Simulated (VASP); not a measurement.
NiSO: single point with PBE

System: NiSO, a slab with vacuum.

```xyz
3
Lattice="3.4144 0.0000 0.0000 -1.7072 2.9274 0.0000 0.0000 0.0000 29.0966" Properties=species:S:1:pos:R:3 pbc="T T T"
Ni    0.0000    1.9398    9.0055
O     1.7072    0.9897    9.8475
S     1.7072    0.9737    8.1470
```

This cell differs from its parent crystal: uniaxial y strain -1.0%.

```yaml
Program: VASP 6.6.1
Task: single point
Functional: PBE
Potentials_or_basis: VASP PAW PBE potentials, release 64 (Ni, O, S)
Cutoff: 520 eV
k_mesh: 12 × 12 × 1
Occupations: fermi-dirac, width 0.02 eV
Spin: no spin polarisation
```

* Largest force: 0.391 eV/Å
* Band gap on the k mesh: 0.44 eV (least direct gap 0.81 eV)

Forces on the atoms (eV/Å):
```
Ni   0.000  0.004 -0.031
O    0.000 -0.003  0.391
S    0.000 -0.001 -0.360
```

Levels at points of the mesh, in eV from the valence-band top:
| k point | band 7 | band 8 | band 9 | band 10 | band 11 | band 12 | band 13 | band 14 | band 15 | band 16 |
| --- | --- | --- | --- | --- | --- | --- | --- | --- | --- | --- |
| (0.00, 0.00, 0.00) | -3.35 | -1.75 | -0.79 | -0.78 | 0.00 | 0.95 | 0.95 | 3.09 | 3.94 | 4.47 |
| (0.50, 0.00, 0.00) | -4.03 | -2.16 | -2.15 | -1.60 | -1.31 | 0.78 | 2.07 | 5.19 | 6.17 | 7.80 |
| (0.00, 0.50, 0.00) | -4.12 | -2.14 | -2.10 | -1.58 | -1.28 | 0.80 | 2.07 | 5.07 | 6.20 | 7.86 |

Run time: 12 min on 1 thread of Oxide Virtual Turin-like Processor, on a shared host, peak memory 0.53 GiB.

Caveat: the cell differs from its parent crystal (uniaxial y strain -1.0%); the run has no spin polarisation. Spin polarisation is off, so any magnetic state and its effect on volume and gap are missing.
